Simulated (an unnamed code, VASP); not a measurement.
## Mg3CdTe4: VASP beside the unnamed code

```
Mg Cd Te
1.0
     4.21789    0.00000    0.00000
    -2.10895    3.65280    0.00000
     0.00000    0.00000   13.84174
Mg Cd Te
3 1 4
Cartesian
  0.0000 2.4352 0.0025
  2.1089 1.2176 3.4630
  2.1089 1.2176 10.3838
  0.0000 2.4352 6.9234
  0.0000 2.4352 2.5928
  0.0000 2.4352 9.5137
  2.1089 1.2176 6.0532
  2.1089 1.2176 12.9741
```

Alike in both runs: task relaxation of cell and atoms; functional PBE; k mesh 6 × 6 × 2; occupations gaussian, width 0.1 eV; no spin polarisation.

|  | VASP | unnamed code |
| --- | --- | --- |
| version | VASP 6.6.1 | unnamed code |
| potentials or method | VASP PAW PBE potentials, release 64 (Mg, Cd, Te), cutoff 600 eV | scalar-relativistic, plane waves, PAW |
| valence electrons in the cell | 42 | 114 |

|  | VASP | unnamed code | unnamed code less VASP |
| --- | --- | --- | --- |
| gap on the k mesh at the Fermi level, each at its own relaxed structure (eV) | 1.58 | 1.62 | +0.037 |
| relaxed volume (Å³/atom) | 34.96 | 34.61 | -0.359 |
| relaxed length of the cell vector where the two differ most in proportion (Å) | 4.629 | 4.613 | -0.0166 |

VASP's potentials hold 42 valence electrons a cell and the unnamed code's 114, so a difference there can come from the potentials and not from the codes.

Neither program's run includes spin-orbit coupling. Noted on VASP's run: the volume moved by over 15 %.

How long it took:

- unnamed code: 177 s of wall time on 1 thread of an Intel Xeon at 2.5 GHz (Skylake/Cascade Lake), started by `dft run input.yaml --threads 1 --pin off --max-ram 2560MiB --backend cpu --events-out ev --progress --plain --runs-dir out`.

Each run was timed once on a host shared with other jobs, which can slow it. The unnamed code's time covers its whole relaxation, of 5 steps. The unnamed code was a development build.
